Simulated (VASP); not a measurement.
# LaH3 (Fm-3m) in VASP: single point with PBEsol

Aim: the single point of LaH3 with PBEsol.

All numbers are computed with VASP 6.6.1; they aren't measurements. Logs are shortened: lines on timing, memory, paths and dates and some standing lists are left out, and cuts for length are marked.

### Step 1. The cell of the first run

Symmetry: Fm-3m, No. 225, cubic system. The conventional cell has a = 5.501 Å, b = 5.501 Å, c = 5.501 Å, α = 90.00°, β = 90.00°, γ = 90.00°. La (site symmetry m-3m) has 14 H at 2.38 to 2.75 Å within 3.1 Å. H (site symmetry m-3m) has 8 H at 2.38 Å and 6 La at 2.75 Å within 3.1 Å. H (site symmetry -43m) has 4 La at 2.38 Å and 10 H at 2.38 to 2.75 Å within 3.1 Å.

### Step 2. Single point, PBEsol

The input, INCAR:

```
SYSTEM = LaH3
PREC = Accurate ; ENCUT = 500
EDIFF = 1E-6 ; ISMEAR = 1
SIGMA = 0.02 ; LREAL = .FALSE.
LASPH = .TRUE. ; NELM = 200
ALGO = Normal ; ISIF = 2
LWAVE = .FALSE. ; LCHARG = .FALSE.
GGA = PS ; NBANDS = 15
GGA_COMPAT = .FALSE. ; LMAXMIX = 6
```

The input, KPOINTS:

```
Automatic mesh
0
G
  7 7 7
  0 0 0
```

The input, POSCAR:

```
LaH3
1.0
    0.0000000000      2.7505682204      2.7505682204
    2.7505682204      0.0000000000      2.7505682204
    2.7505682204      2.7505682204      0.0000000000
La H
1 3
Direct
    0.0000000000      0.0000000000      0.0000000000
    0.5000000000      0.5000000000      0.5000000000
    0.7500000000      0.7500000000      0.7500000000
    0.2500000000      0.2500000000      0.2500000000
```

Potentials or basis: VASP PAW PBE potentials, release 64 (La, H).

The run is started by

```sh
$ cat potpaw_PBE.64/La/POTCAR potpaw_PBE.64/H/POTCAR > POTCAR
$ mpirun -np 1 vasp_std > vasp.out
```

OUTCAR:

```text
SYSTEM = LaH3
   PREC = Accurate
   ENCUT = 500
   EDIFF = 1E-6
   ISMEAR = 1
   LREAL = .FALSE.
   LASPH = .TRUE.
   NELM = 200
   ISIF = 2
   GGA = PS

 ion  position               nearest neighbor table
   1  0.000  0.000  0.000-
   2  0.500  0.500  0.500-
   3  0.750  0.750  0.750-
   4  0.250  0.250  0.250-

  LATTYP: Found a face centered cubic cell.
 ALAT       =     5.5011364408

  Lattice vectors:

 A1 = (   0.0000000000,   2.7505682204,   2.7505682204)
 A2 = (   2.7505682204,   0.0000000000,   2.7505682204)
 A3 = (   2.7505682204,   2.7505682204,   0.0000000000)

Analysis of symmetry for initial positions (statically):
=====================================================================
 Subroutine PRICEL returns:
 Original cell was already a primitive cell.

 Routine SETGRP: Setting up the symmetry group for a
 face centered cubic supercell.

 Subroutine GETGRP returns: Found 48 space group operations
 (whereof 48 operations were pure point group operations)
 out of a pool of 48 trial point group operations.

The static configuration has the point symmetry O_h .

Analysis of symmetry for dynamics (positions and initial velocities):
=====================================================================
 Subroutine PRICEL returns:
 Original cell was already a primitive cell.

 Routine SETGRP: Setting up the symmetry group for a
 face centered cubic supercell.

 Subroutine GETGRP returns: Found 48 space group operations
 (whereof 48 operations were pure point group operations)
 out of a pool of 48 trial point group operations.

The dynamic configuration has the point symmetry O_h .

 Subroutine INISYM returns: Found 48 space group operations
 (whereof 48 operations are pure point group operations),
 and found     1 'primitive' translations

----------------------------------------------------------------------------------------

                                     Primitive cell

  volume of cell :      41.6195

  direct lattice vectors                    reciprocal lattice vectors
     0.000000000  2.750568220  2.750568220    -0.181780621  0.181780621  0.181780621
     2.750568220  0.000000000  2.750568220     0.181780621 -0.181780621  0.181780621
     2.750568220  2.750568220  0.000000000     0.181780621  0.181780621 -0.181780621

  length of vectors
     3.889890882  3.889890882  3.889890882     0.314853272  0.314853272  0.314853272

  position of ions in fractional coordinates (direct lattice)
     0.000000000  0.000000000  0.000000000
     0.500000000  0.500000000  0.500000000
     0.750000000  0.750000000  0.750000000
     0.250000000  0.250000000  0.250000000

  ion indices of the primitive-cell ions
   primitive index   ion index
                 1           1
                 2           2
                 3           3
                 4           4

----------------------------------------------------------------------------------------

 KPOINTS: Automatic mesh

Automatic generation of k-mesh.
 Grid dimensions read from file:
 generate k-points for:    7    7    7

 Generating k-lattice:

  Cartesian coordinates                     Fractional coordinates (reciprocal lattice)
    -0.025968660  0.025968660  0.025968660     0.142857143  0.000000000  0.000000000
     0.025968660 -0.025968660  0.025968660     0.000000000  0.142857143  0.000000000
     0.025968660  0.025968660 -0.025968660     0.000000000  0.000000000  0.142857143

  Length of vectors
     0.044979039  0.044979039  0.044979039

  Shift w.r.t. Gamma in fractional coordinates (k-lattice)
     0.000000000  0.000000000  0.000000000

 Subroutine IBZKPT returns following result:
 ===========================================

 Found     20 irreducible k-points:

 Following reciprocal coordinates:
            Coordinates               Weight
  0.000000  0.000000  0.000000      1.000000
  0.142857  0.000000  0.000000      8.000000
  0.285714  0.000000  0.000000      8.000000
  0.428571  0.000000  0.000000      8.000000
  0.142857  0.142857  0.000000      6.000000
  0.285714  0.142857  0.000000     24.000000
[... 12 lines left out ...]
 -0.428571  0.428571  0.142857     24.000000
 -0.285714  0.428571  0.142857     24.000000
   k-points           NKPTS =     20   k-points in BZ     NKDIM =     20   number of bands    NBANDS=     15
   number of dos      NEDOS =    301   number of ions     NIONS =      4
   total plane-waves  NPLWV =  21952
   dimension x,y,z NGX =    28 NGY =   28 NGZ =   28
   dimension x,y,z NGXF=    56 NGYF=   56 NGZF=   56
   ions per type =               1   3
   NGX,Y,Z   is equivalent  to a cutoff of  11.97, 11.97, 11.97 a.u.
   NGXF,Y,Z  is equivalent  to a cutoff of  23.93, 23.93, 23.93 a.u.
 SYSTEM =  LaH3
   PREC   = accura    normal or accurate (medium, high low for compatibility)
   ISTART =      0    job   : 0-new  1-cont  2-samecut
   ICHARG =      2    charge: 1-file 2-atom 10-const
   ISPIN  =      1    spin polarized calculation?
   LNONCOLLINEAR =      F non collinear calculations
   LSORBIT =      F    spin-orbit coupling
   LASPH  =      T    aspherical Exc in radial PAW
   ENCUT  =  500.0 eV  36.75 Ry    6.06 a.u.   7.09  7.09  7.09*2*pi/ulx,y,z
   NELM   =    200;   NELMIN=  2; NELMDL= -5     # of ELM steps
   EDIFF  = 0.1E-05   stopping-criterion for ELM
   LREAL  =      F    real-space projection
[... 7 lines left out ...]
   TEBEG  =    0.0;   TEEND  =   0.0 temperature during run
   PSTRESS=    0.0 pullay stress
   NELECT =      14.0000    total number of electrons
   NUPDOWN=      -1.0000    fix difference up-down
   EMIN   =  10.00;   EMAX   =-10.00  energy-range for DOS
   EFERMI =   0.00;   METHOD = LEGACY
   ISMEAR =     1;   SIGMA  =   0.02  broadening in eV -4-tet -1-fermi 0-gaus
   EFERMI_NEDOS =   21; number of points for ismear=-14 and -15
   IALGO  =     38    algorithm
   IMIX   =      4    mixing-type and parameters
     AMIX     =   0.40;   BMIX     =  1.00
     AMIX_MAG =   1.60;   BMIX_MAG =  1.00
  volume/ion in A,a.u.               =      10.40        70.22
  Fermi-wavevector in a.u.,A,eV,Ry     =   1.138549  2.151546 17.637151  1.296294
  Thomas-Fermi vector in A             =   2.275253
   LORBIT       =      0    0 simple, 1 ext, 2 COOP (PROOUT), +10 PAW based schemes
   GGA     = PS    functional components
   LHFCALC =     F    Hartree Fock is set to
   AEXX    =    0.0000 exact exchange contribution
   IVDW    =     0    specifies the selected vdW correction
   LEPSILON=     F    determine dielectric tensor
   LRPA    =     F    only Hartree local field effects (RPA)
 non-spin polarized calculation
 Methfessel and Paxton  Order N= 1 SIGMA  =   0.02
  energy-cutoff  :      500.00
  volume of cell :       41.62
 maximum number of plane-waves:      1067
   NGX = 15   NGY = 15   NGZ = 15

 number of electron      14.0000000 magnetization

 Free energy of the ion-electron system (eV)
  ---------------------------------------------------
  ext. energy  EPLUGINS =         0.00000000
  ---------------------------------------------------
  free energy    TOTEN  =       -17.70500449 eV

  energy without entropy =      -17.70497331  energy(sigma->0) =      -17.70499410

 E-fermi :   8.1248     XC(G=0): -10.3503

 val. band max:        7.5711144248   @ k =   0.1429   0.0000   0.0000
 cond. band min:       8.1376101238   @ k =   0.4286   0.0000   0.0000
 fundamental gap:      0.5664956990
 Fermi energy:         8.1247934070

 k-point     1 :       0.0000    0.0000    0.0000
  band No.  band energies     occupation
      1     -25.2397      2.00000
      2      -8.4295      2.00000
      3      -8.4295      2.00000
      4      -8.4295      2.00000
      5      -0.1569      2.00000
      6       5.0082      2.00000
      7       8.2704     -0.00000
      8       8.2704     -0.00000
      9       8.2704     -0.00000
     10       8.6036      0.00000
     11       9.4183      0.00000
     12       9.4183      0.00000
     13       9.4183      0.00000
     14      10.0913      0.00000
     15      10.0913      0.00000

 k-point     2 :       0.1429    0.0000    0.0000
  band No.  band energies     occupation
      1     -25.2115      2.00000
      2      -8.7221      2.00000
      3      -8.4573      2.00000
      4      -8.4573      2.00000
      5       0.3690      2.00000
      6       4.3655      2.00000
      7       7.5711      2.00000
      8       8.4126     -0.00000
      9       8.4126     -0.00000
     10       9.1605      0.00000
     11       9.3575      0.00000
     12       9.3575      0.00000
     13      10.0619      0.00000
     14      10.0619      0.00000
     15      10.0801      0.00000

 k-point     3 :       0.2857    0.0000    0.0000
  band No.  band energies     occupation
      1     -25.1472      2.00000
      2      -9.3027      2.00000
      3      -8.5186      2.00000
      4      -8.5186      2.00000
      5       1.4033      2.00000
      6       3.7473      2.00000
      7       6.4343      2.00000
      8       8.3849     -0.00000
      9       8.3849     -0.00000
     10       9.3908      0.00000
     11       9.3908      0.00000
     12       9.8290      0.00000
     13       9.9989      0.00000
     14       9.9989      0.00000
     15      10.1014      0.00000
[... 271 lines left out ...]
 k-point    19 :      -0.4286    0.4286    0.1429
  band No.  band energies     occupation
      1     -25.0453      2.00000
      2      -9.5357      2.00000
      3      -8.9918      2.00000
      4      -8.8253      2.00000
      5       2.8021      2.00000
      6       2.8493      2.00000
      7       4.4022      2.00000
      8       9.0076      0.00000
      9       9.4884      0.00000
     10       9.5894      0.00000
     11       9.8555      0.00000
     12       9.8989      0.00000
     13       9.9017      0.00000
     14      10.0609      0.00000
     15      11.0745      0.00000

 k-point    20 :      -0.2857    0.4286    0.1429
  band No.  band energies     occupation
      1     -25.0406      2.00000
      2      -9.3565      2.00000
      3      -9.2616      2.00000
      4      -8.8086      2.00000
      5       3.1957      2.00000
      6       3.2520      2.00000
      7       3.8787      2.00000
      8       8.6317      0.00000
      9       9.4981      0.00000
     10       9.5277      0.00000
     11       9.8829      0.00000
     12       9.9054      0.00000
     13       9.9508      0.00000
     14       9.9704      0.00000
     15      10.7207      0.00000

------------------------ aborting loop because EDIFF is reached ----------------------------------------

  FORCE on cell =-STRESS in cart. coord.  units (eV):
  Direction    XX          YY          ZZ          XY          YZ          ZX
  --------------------------------------------------------------------------------------
  -------------------------------------------------------------------------------------
  Total       -0.0607458     -0.0607458     -0.0607458      0.0000000      0.0000000     -0.0000000
  in kB       -2.3384572     -2.3384572     -2.3384572      0.0000000      0.0000000     -0.0000000
  external PRESSURE =      -2.3384572 kB  Pullay stress =       0.0000000 kB

 VOLUME and BASIS-vectors are now :
 -----------------------------------------------------------------------------
  energy-cutoff  :      500.00
  volume of cell :       41.62
      direct lattice vectors                 reciprocal lattice vectors
     0.000000000  2.750568220  2.750568220    -0.181780621  0.181780621  0.181780621
     2.750568220  0.000000000  2.750568220     0.181780621 -0.181780621  0.181780621
     2.750568220  2.750568220  0.000000000     0.181780621  0.181780621 -0.181780621

 POSITION                                       TOTAL-FORCE (eV/Angst)
 -----------------------------------------------------------------------------------
      0.00000      0.00000      0.00000        -0.000000      0.000000     -0.000000
      2.75057      2.75057      2.75057        -0.000000      0.000000     -0.000000
      4.12585      4.12585      4.12585         0.000000      0.000000     -0.000000
      1.37528      1.37528      1.37528        -0.000000     -0.000000      0.000000
 -----------------------------------------------------------------------------------
    total drift:                               -0.000000     -0.000000      0.000000

  FREE ENERGIE OF THE ION-ELECTRON SYSTEM (eV)
  ---------------------------------------------------
  free  energy   TOTEN  =       -17.7050044923 eV

  energy  without entropy=      -17.7049733115  energy(sigma->0) =      -17.70499410
```

It took 18 s on 1 thread of Intel Xeon 8481C, shared host; peak memory 0.17 GiB.

What came out:

| Quantity | Value |
| --- | --- |
| Free energy | -17.7050 eV |
| Pressure | -0.2 GPa |
| Band gap on the k mesh | zero (bands 7 and 8 overlap by 0.13 eV) |

Levels at points of the mesh, in eV from the Fermi level:
| k point | band 4 | band 5 | band 6 | band 7 | band 8 | band 9 | band 10 | band 11 |
| --- | --- | --- | --- | --- | --- | --- | --- | --- |
| (0.00, 0.00, 0.00) | -16.55 | -8.28 | -3.12 | 0.15 | 0.15 | 0.15 | 0.48 | 1.29 |

Caveat: the PAW data sets were made with another functional, which shifts forces and pressure a little; spin-orbit coupling is left out, which moves the levels of the heavy elements.

The gap in the log of VASP goes by the Fermi energy; the results here count the filled bands.